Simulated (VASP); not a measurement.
# Al14WO24 (a cell with a defect) in VASP: further runs

Al14WO24 (a cell with a defect) is run at these levels: PBE; tasks: single point.

All numbers are computed with VASP 6.6.1; they aren't measurements. Logs are shortened: lines on timing, memory, paths and dates and some standing lists are left out, and cuts for length are marked.

## Step 1: The cell of the first run

The cell holds a defect, 39 atoms: a = 5.181 Å, b = 10.361 Å, c = 10.361 Å, α = 55.29°, β = 55.29°, γ = 55.29°.

## Step 2: Single point, PBE

The input, INCAR:

```
ALGO = Normal
EDIFF = 1E-6
ENCUT = 520
GGA = PE
GGA_COMPAT = F
ISIF = 2
ISMEAR = -1
LASPH = T
LCHARG = F
LREAL = Auto
LWAVE = F
NBANDS = 125
NELECT = 201.0
NELM = 120
PREC = Accurate
SIGMA = 0.01
```

The input, KPOINTS:

```
Automatic mesh
0
Gamma
  1 1 1
  0.25 0.25 0.25
```

The input, POSCAR:

```
Al14WO24
1.0
    2.4039417622      1.3879164235      4.3742070937
   -4.8078835245      2.7758328471      8.7484141875
    0.0000000000     -5.5516656942      8.7484141875
W Al O
1 14 24
Direct
    0.6408932010      0.3349073002      0.3372018529
    0.1495433911      0.0756154164      0.0743272339
    0.3708461317      0.1683378475      0.1726489185
    0.6421449288      0.3276159772      0.8181034908
    0.8500142369      0.4270228430      0.9215684858
    0.1457932930      0.0742681477      0.5744887335
    0.3467801214      0.1676658074      0.6877689274
    0.6498123023      0.8151764199      0.3273631632
    0.8514535143      0.9201016581      0.4292690029
    0.1294090926      0.5719004970      0.0882729154
    0.3270306332      0.6923528464      0.1677975755
    0.6560256586      0.8204581182      0.8223757058
    0.8554123843      0.9232015632      0.9263528875
    0.1772421451      0.5689234653      0.5729080733
    0.3612856015      0.6697886731      0.6799010045
    0.4437837085      0.0265882700      0.3762679124
    0.9554000516      0.1170797297      0.2804075123
    0.0748990239      0.3659352783      0.2126531214
    0.7556201108      0.2209962888      0.0261825733
    0.2857247586      0.2609468222      0.4692322179
    0.5573432009      0.4756106100      0.1194591993
    0.4460276009      0.0250717107      0.8791089316
    0.9461246285      0.1244066463      0.7784305013
    0.0578373910      0.3737300618      0.7196230516
    0.7444569465      0.2044569987      0.5459537356
    0.2497310636      0.2751341377      0.9716131961
    0.5292007236      0.4776759735      0.6386598401
    0.4165468859      0.5468261043      0.3654989109
    0.9512346406      0.6418134749      0.2593595491
    0.0519024318      0.8829798140      0.2201762587
    0.7456739805      0.7219040964      0.0282910582
    0.2483894874      0.7789422685      0.4737270989
    0.5606350579      0.9722263475      0.1238939866
    0.4369110399      0.5278145501      0.8830105840
    0.9335656058      0.6252534378      0.7813704354
    0.0580671472      0.8722748034      0.7232419131
    0.7576935508      0.7198902947      0.5280926864
    0.2546260009      0.7855514552      0.9635025634
    0.5548053214      0.9663842983      0.6284782620
```

Potentials or basis: VASP PAW PBE potentials, release 64 (W_sv, Al, O).

Started as:

```sh
cat potpaw_PBE.64/W_sv/POTCAR potpaw_PBE.64/Al/POTCAR potpaw_PBE.64/O/POTCAR > POTCAR
mpirun -np 1 vasp_std > vasp.out
```

OUTCAR:

```text
EDIFF = 1E-6
   ENCUT = 520
   GGA = PE
   ISIF = 2
   ISMEAR = -1
   LASPH = T
   LREAL = Auto
   NELECT = 201.0
   NELM = 120
   PREC = Accurate

 ion  position               nearest neighbor table
   1  0.641  0.335  0.337-  20 1.84  28 1.92  18 1.97  25 1.99  21 2.01  17 2.08   7 2.84  11 2.90
                             3 2.96  14 3.32  10 3.39   9 3.43
   2  0.150  0.076  0.074-  30 1.84  22 1.86  19 1.87  26 1.94  17 1.97  33 1.99   3 2.64   5 2.82
                            13 2.83   9 2.85  11 3.17   7 3.18   3 3.20
   3  0.371  0.168  0.173-  18 1.84  19 1.85  16 1.87  33 1.92  26 2.01  17 2.01   2 2.64   8 2.83
                             4 2.84   1 2.96   2 3.20   6 3.28  10 3.31
   4  0.642  0.328  0.818-  27 1.77  26 1.88  23 1.89  24 2.01  34 2.04  19 2.05   5 2.68  15 2.73
                             7 2.82   3 2.84   5 3.24  13 3.29
   5  0.850  0.427  0.922-  35 1.85  21 1.88  26 1.90  34 1.95  24 1.98  19 1.98   4 2.68  14 2.81
                             2 2.82  10 2.90  12 3.23   4 3.24
   6  0.146  0.074  0.574-  25 1.81  16 1.88  36 1.89  20 1.94  23 1.99  39 2.00   7 2.69  13 2.82
                             9 2.83   7 3.26   3 3.28  15 3.29
   7  0.347  0.168  0.688-  22 1.83  25 1.83  24 1.87  23 1.94  39 2.01  20 2.03   6 2.69  12 2.78
                             4 2.82   1 2.84   2 3.18   6 3.26  14 3.30
   8  0.650  0.815  0.327-  29 1.78  32 1.85  33 1.91  37 1.99  16 2.04  30 2.05   9 2.69  11 2.71
                            15 2.82   3 2.83   9 3.26  13 3.27
   9  0.851  0.920  0.429-  32 1.86  39 1.88  17 1.89  37 1.94  30 1.96  16 1.99   8 2.69   6 2.83
[... 23 lines left out ...]
  26  0.250  0.275  0.972-   4 1.88   5 1.90   2 1.94   3 2.01
  27  0.529  0.478  0.639-   4 1.77  14 1.84  15 1.86
  28  0.417  0.547  0.365-  14 1.85  11 1.86   1 1.92
  29  0.951  0.642  0.259-   8 1.78  10 1.83  11 1.86
  30  0.052  0.883  0.220-  11 1.83   2 1.84   9 1.96   8 2.05
  31  0.746  0.722  0.028-  10 1.88  11 1.89  12 1.98  13 1.99
  32  0.248  0.779  0.474-   8 1.85   9 1.86  14 1.97  15 2.03
  33  0.561  0.972  0.124-  13 1.88   8 1.91   3 1.92   2 1.99
  34  0.437  0.528  0.883-  15 1.87  10 1.92   5 1.95   4 2.04
  35  0.934  0.625  0.781-  12 1.82   5 1.85  14 2.02  15 2.05
  36  0.058  0.872  0.723-   6 1.89  15 1.89  12 1.97  13 1.98
  37  0.758  0.720  0.528-  15 1.89   9 1.94  14 1.96   8 1.99
  38  0.255  0.786  0.964-  13 1.84  12 1.84  11 1.93  10 2.10
  39  0.555  0.966  0.628-  12 1.85   9 1.88   6 2.00   7 2.01

  LATTYP: Found a base centered monoclinic cell.
 ALAT       =    14.1357249094
 B/A-ratio  =     0.6802457681
 C/A-ratio  =     0.3664920514
 COS(beta)  =    -0.1016821369

  Lattice vectors:

 A1 = (   7.2118252867,  -1.3879164236,  -4.3742070938)
 A2 = (   2.4039417622,   6.9395821177,  -4.3742070938)
 A3 = (   2.4039417622,   1.3879164235,   4.3742070937)

Analysis of symmetry for initial positions (statically):
=====================================================================
 Subroutine PRICEL returns:
 Original cell was already a primitive cell.

 Routine SETGRP: Setting up the symmetry group for a
 base centered monoclinic supercell.

 Subroutine GETGRP returns: Found  1 space group operations
 (whereof  1 operations were pure point group operations)
 out of a pool of  4 trial point group operations.

The static configuration has the point symmetry C_1 .

Analysis of symmetry for dynamics (positions and initial velocities):
=====================================================================
 Subroutine PRICEL returns:
 Original cell was already a primitive cell.

 Routine SETGRP: Setting up the symmetry group for a
 base centered monoclinic supercell.

 Subroutine GETGRP returns: Found  1 space group operations
 (whereof  1 operations were pure point group operations)
 out of a pool of  4 trial point group operations.

The dynamic configuration has the point symmetry C_1 .

 Subroutine INISYM returns: Found  1 space group operations
 (whereof  1 operations are pure point group operations),
 and found     1 'primitive' translations

----------------------------------------------------------------------------------------

                                     Primitive cell

  volume of cell :     350.2659

  direct lattice vectors                    reciprocal lattice vectors
     2.403941762  1.387916424  4.374207094     0.207991728  0.120084080  0.076204287
    -4.807883525  2.775832847  8.748414187    -0.103995864  0.060042040  0.038102144
     0.000000000 -5.551665694  8.748414187    -0.000000000 -0.120084080  0.038102144

  length of vectors
     5.180630820 10.361261640 10.361261640     0.251967931  0.125983966  0.125983966

  position of ions in fractional coordinates (direct lattice)
     0.640893201  0.334907300  0.337201853
     0.149543391  0.075615416  0.074327234
     0.370846132  0.168337847  0.172648919
     0.642144929  0.327615977  0.818103491
[... 49 lines left out ...]
   total plane-waves  NPLWV = 256000
   dimension x,y,z NGX =    40 NGY =   80 NGZ =   80
   dimension x,y,z NGXF=    80 NGYF=  160 NGZF=  160
   ions per type =               1  14  24
   NGX,Y,Z   is equivalent  to a cutoff of  12.84, 12.84, 12.84 a.u.
   NGXF,Y,Z  is equivalent  to a cutoff of  25.67, 25.67, 25.67 a.u.
 SYSTEM =  unknown system
   PREC   = accura    normal or accurate (medium, high low for compatibility)
   ISTART =      0    job   : 0-new  1-cont  2-samecut
   ICHARG =      2    charge: 1-file 2-atom 10-const
   ISPIN  =      1    spin polarized calculation?
   LNONCOLLINEAR =      F non collinear calculations
   LSORBIT =      F    spin-orbit coupling
   LASPH  =      T    aspherical Exc in radial PAW
   ENCUT  =  520.0 eV  38.22 Ry    6.18 a.u.   9.63 19.27 19.27*2*pi/ulx,y,z
   NELM   =    120;   NELMIN=  2; NELMDL= -5     # of ELM steps
   EDIFF  = 0.1E-05   stopping-criterion for ELM
   LREAL  =      T    real-space projection
   EDIFFG = 0.1E-04   stopping-criterion for IOM
   NSW    =      0    number of steps for IOM
[... 5 lines left out ...]
   TEBEG  =    0.0;   TEEND  =   0.0 temperature during run
   PSTRESS=    0.0 pullay stress
   NELECT =     201.0000    total number of electrons
   NUPDOWN=      -1.0000    fix difference up-down
   EMIN   =  10.00;   EMAX   =-10.00  energy-range for DOS
   EFERMI =   0.00;   METHOD = LEGACY
   ISMEAR =    -1;   SIGMA  =   0.01  broadening in eV -4-tet -1-fermi 0-gaus
   EFERMI_NEDOS =   21; number of points for ismear=-14 and -15
   IALGO  =     38    algorithm
   IMIX   =      4    mixing-type and parameters
     AMIX     =   0.40;   BMIX     =  1.00
     AMIX_MAG =   1.60;   BMIX_MAG =  1.00
  volume/ion in A,a.u.               =       8.98        60.61
  Fermi-wavevector in a.u.,A,eV,Ry     =   1.360424  2.570828 25.181024  1.850753
  Thomas-Fermi vector in A             =   2.487087
   LORBIT       =      0    0 simple, 1 ext, 2 COOP (PROOUT), +10 PAW based schemes
   GGA     = PE    functional components
   LHFCALC =     F    Hartree Fock is set to
   AEXX    =    0.0000 exact exchange contribution
   IVDW    =     0    specifies the selected vdW correction
   LEPSILON=     F    determine dielectric tensor
   LRPA    =     F    only Hartree local field effects (RPA)
 non-spin polarized calculation
  energy-cutoff  :      520.00
  volume of cell :      350.27
 maximum number of plane-waves:      9444
 NGX is ok and might be reduce to    40

 number of electron     200.9999999 magnetization

 Free energy of the ion-electron system (eV)
  ---------------------------------------------------
  ext. energy  EPLUGINS =         0.00000000
  ---------------------------------------------------
  free energy    TOTEN  =      -287.16773700 eV

  energy without entropy =     -287.15387406  energy(sigma->0) =     -287.16080553

 E-fermi :   9.1289     XC(G=0): -11.5294

 val. band max:        6.2022630171   @ k =   0.2500   0.2500   0.2500
 cond. band min:       9.1288747233   @ k =   0.2500   0.2500   0.2500
 fundamental gap:      2.9266117062
 Fermi energy:         9.1288747233

 k-point     1 :       0.2500    0.2500    0.2500
  band No.  band energies     occupation
      1     -67.6960      2.00000
      2     -32.3857      2.00000
      3     -31.8597      2.00000
      4     -31.7671      2.00000
      5     -13.4424      2.00000
      6     -12.5460      2.00000
[... 104 lines left out ...]
    111      15.0636      0.00000
    112      15.1558      0.00000
 [bands above 112 left out]

------------------------ aborting loop because EDIFF is reached ----------------------------------------

  FORCE on cell =-STRESS in cart. coord.  units (eV):
  Direction    XX          YY          ZZ          XY          YZ          ZX
  --------------------------------------------------------------------------------------
  -------------------------------------------------------------------------------------
  Total       23.3684899     23.2353566     23.2631400     -3.1498164     -0.4534767     -1.1025487
  in kB      106.8915540    106.2825793    106.4096653    -14.4078105     -2.0742817     -5.0432502
  external PRESSURE =     106.5279329 kB  Pullay stress =       0.0000000 kB

 VOLUME and BASIS-vectors are now :
 -----------------------------------------------------------------------------
  energy-cutoff  :      520.00
  volume of cell :      350.27
      direct lattice vectors                 reciprocal lattice vectors
     2.403941762  1.387916424  4.374207094     0.207991728  0.120084080  0.076204287
    -4.807883525  2.775832847  8.748414187    -0.103995864  0.060042040  0.038102144
     0.000000000 -5.551665694  8.748414187    -0.000000000 -0.120084080  0.038102144

 POSITION                                       TOTAL-FORCE (eV/Angst)
 -----------------------------------------------------------------------------------
     -0.06953     -0.05288      8.68329         0.107593      0.106605      0.005967
     -0.00406      0.00481      1.96589         0.001195     -0.000087     -0.009633
      0.08214      0.02349      4.60525         0.007120     -0.001196      0.012162
     -0.03146     -2.74119     12.83210         0.018206      0.000394     -0.009940
     -0.00969     -2.75115     15.51617        -0.001271      0.000520      0.008956
     -0.00659     -2.78086      6.31332        -0.018778      0.009167      0.004222
[... 31 lines left out ...]
     -3.16473     -2.81508     16.41524        -0.001998      0.000984     -0.001981
     -3.31254     -0.03656     16.37935         0.002913      0.000945      0.002353
 -----------------------------------------------------------------------------------
    total drift:                                0.010755      0.002693      0.001564

  FREE ENERGIE OF THE ION-ELECTRON SYSTEM (eV)
  ---------------------------------------------------
  free  energy   TOTEN  =      -287.1677370046 eV

  energy  without entropy=     -287.1538740610  energy(sigma->0) =     -287.16080553
```

It took 3.2 min on 1 thread of Intel Xeon 8481C, shared host; peak memory 0.55 GiB.

Results:

| Quantity | Value |
| --- | --- |
| Free energy | -287.1677 eV |
| Largest force | 0.264 eV/Å |

Forces in eV/Å, atoms in the order of the input:
```
W    0.108  0.107  0.006
Al   0.001  0.000 -0.010
Al   0.007 -0.001  0.012
Al   0.018  0.000 -0.010
Al  -0.001  0.001  0.009
Al  -0.019  0.009  0.004
Al  -0.009 -0.008  0.006
Al  -0.008 -0.010 -0.002
Al   0.001  0.005  0.008
Al   0.009 -0.014 -0.012
Al   0.013  0.003  0.025
Al  -0.007  0.000 -0.006
Al  -0.004  0.002  0.012
Al   0.006  0.015 -0.019
Al  -0.013  0.015  0.012
O   -0.002 -0.003 -0.002
O    0.059  0.001 -0.039
O    0.039  0.097  0.066
O    0.002  0.000 -0.003
O   -0.070 -0.199 -0.160
O   -0.048  0.083 -0.061
O    0.002 -0.002  0.002
O   -0.001 -0.012  0.003
O    0.006 -0.004  0.001
O    0.063 -0.085  0.068
O    0.002  0.002  0.003
O   -0.003 -0.004 -0.012
O   -0.157 -0.001  0.101
O   -0.005  0.003 -0.008
O    0.005  0.001 -0.002
O    0.002  0.000 -0.001
O   -0.003 -0.002  0.007
O    0.003  0.001 -0.003
O   -0.007  0.001  0.002
O    0.003  0.003  0.001
O    0.003  0.003 -0.003
O    0.002 -0.009  0.002
O   -0.002  0.001 -0.002
O    0.003  0.001  0.002
```

Caveat: the k points lie up to 1.22 Å⁻¹ apart, too coarse for converged energies and pressures of a metal; the cell carries a net charge on a neutralising background, which shifts energy and pressure; the cell is charged against a uniform background, so pressure and absolute levels hang on convention; spin-orbit coupling is left out, which moves the levels of the heavy elements; an odd number of electrons without spin polarisation forces a metal; a magnetic or distorted state may lie lower.

## Step 3: Single point, PBE

The input, INCAR:

```
SYSTEM = Al14WO24
PREC = Accurate
ENCUT = 520
EDIFF = 1E-6
ISMEAR = -1
SIGMA = 0.01
LREAL = Auto
LASPH = .True.
NELM = 120
ALGO = Normal
ISIF = 2
LWAVE = .False.
LCHARG = .False.
GGA = PE
NELECT = 199.0
NBANDS = 125
GGA_COMPAT = .False.
```

KPOINTS is that of step 2.

The input, POSCAR:

```
Al14WO24
1.0
    2.4039417622      1.3879164235      4.3742070937
   -4.8078835245      2.7758328471      8.7484141875
    0.0000000000     -5.5516656942      8.7484141875
W Al O
1 14 24
Direct
    0.6462090444      0.3348187222      0.3366701591
    0.1548950992      0.0762190464      0.0708731283
    0.3790011222      0.1701260568      0.1695545905
    0.6471459680      0.3256798199      0.8200951921
    0.8581803358      0.4238996927      0.9204778299
    0.1478379783      0.0747798894      0.5746964993
    0.3427890024      0.1670170704      0.6897719619
    0.6397985789      0.8219035623      0.3279577783
    0.8482463264      0.9230785760      0.4281949269
    0.1375453856      0.5716813010      0.0823184754
    0.3298786993      0.6984652546      0.1668174938
    0.6584011071      0.8223309964      0.8208525141
    0.8548439835      0.9247933295      0.9258052746
    0.1606750778      0.5747793697      0.5722334130
    0.3603249590      0.6749429614      0.6791672507
    0.4398550760      0.0293853868      0.3759341442
    0.9427853248      0.1270214604      0.2794686066
    0.0749242877      0.3673489370      0.2114516929
    0.7618143814      0.2214648730      0.0234921601
    0.2858014836      0.2661960564      0.4667053353
    0.5639578603      0.4650246133      0.1263506653
    0.4483218745      0.0236042178      0.8780898862
    0.9457784613      0.1256040793      0.7758854168
    0.0589718083      0.3752598381      0.7163140008
    0.7438042616      0.2104848867      0.5382300492
    0.2554806474      0.2751540537      0.9695614818
    0.5204183747      0.4793576609      0.6396151934
    0.4176037843      0.5424302233      0.3661445042
    0.9520441913      0.6450195094      0.2574640972
    0.0499545582      0.8858176071      0.2204036615
    0.7482948036      0.7203384156      0.0293177943
    0.2447140112      0.7800502479      0.4729824316
    0.5580763100      0.9733205632      0.1243777912
    0.4444988584      0.5278242163      0.8801687360
    0.9405861377      0.6230471632      0.7811990893
    0.0575713828      0.8739693697      0.7228460956
    0.7553725824      0.7212885454      0.5260583284
    0.2560056821      0.7791154611      0.9671347578
    0.5544692860      0.9686810558      0.6276484839
```

Potentials or basis: VASP PAW PBE potentials, release 64 (W_sv, Al, O).

Started as:

```sh
cat potpaw_PBE.64/W_sv/POTCAR potpaw_PBE.64/Al/POTCAR potpaw_PBE.64/O/POTCAR > POTCAR
mpirun -np 1 vasp_std > vasp.out
```

Wall time 3.8 min (1 thread of Intel Xeon 8481C, shared host); peak memory 0.53 GiB.

It converged, with:

```
Free energy   : -301.8935 eV
Largest force : 0.280 eV/Å
```

Forces on the atoms (eV/Å):
```
W    0.090  0.120  0.009
Al  -0.002  0.001 -0.009
Al   0.004 -0.003  0.011
Al   0.015 -0.002 -0.002
Al  -0.007 -0.001  0.009
Al  -0.026  0.011 -0.007
Al  -0.002 -0.001  0.011
Al  -0.003 -0.006 -0.007
Al   0.001  0.002  0.009
Al   0.006 -0.013 -0.009
Al   0.016  0.007  0.016
Al  -0.002 -0.005 -0.006
Al   0.000  0.002  0.008
Al   0.007  0.015 -0.018
Al  -0.009  0.003  0.018
O   -0.005 -0.001 -0.001
O    0.094  0.004 -0.061
O    0.048  0.108  0.071
O    0.004 -0.001 -0.001
O   -0.074 -0.212 -0.167
O   -0.063  0.105 -0.081
O    0.000  0.002  0.004
O    0.002 -0.006  0.000
O    0.001  0.000  0.000
O    0.090 -0.122  0.096
O    0.001 -0.001 -0.001
O    0.002 -0.004 -0.005
O   -0.182 -0.008  0.119
O   -0.001  0.000 -0.009
O    0.001  0.000  0.003
O   -0.001 -0.005 -0.002
O   -0.004  0.005  0.003
O    0.001  0.001  0.001
O   -0.007  0.005 -0.001
O    0.003 -0.003 -0.002
O   -0.001  0.007 -0.002
O    0.002 -0.003  0.000
O   -0.001  0.000  0.001
O    0.004  0.001  0.001
```

Levels at points of the mesh, in eV from the Fermi level:
| k point | band 96 | band 97 | band 98 | band 99 | band 100 | band 101 | band 102 | band 103 |
| --- | --- | --- | --- | --- | --- | --- | --- | --- |
| (0.25, 0.25, 0.25) | -0.58 | -0.53 | -0.45 | -0.19 | 0.00 | 2.88 | 3.25 | 3.39 |

Caveat: the k points lie up to 1.22 Å⁻¹ apart, too coarse for converged energies and pressures of a metal; the cell carries a net charge on a neutralising background, which shifts energy and pressure; the cell is charged against a uniform background, so pressure and absolute levels hang on convention; spin-orbit coupling is left out, which moves the levels of the heavy elements; an odd number of electrons without spin polarisation forces a metal; a magnetic or distorted state may lie lower.
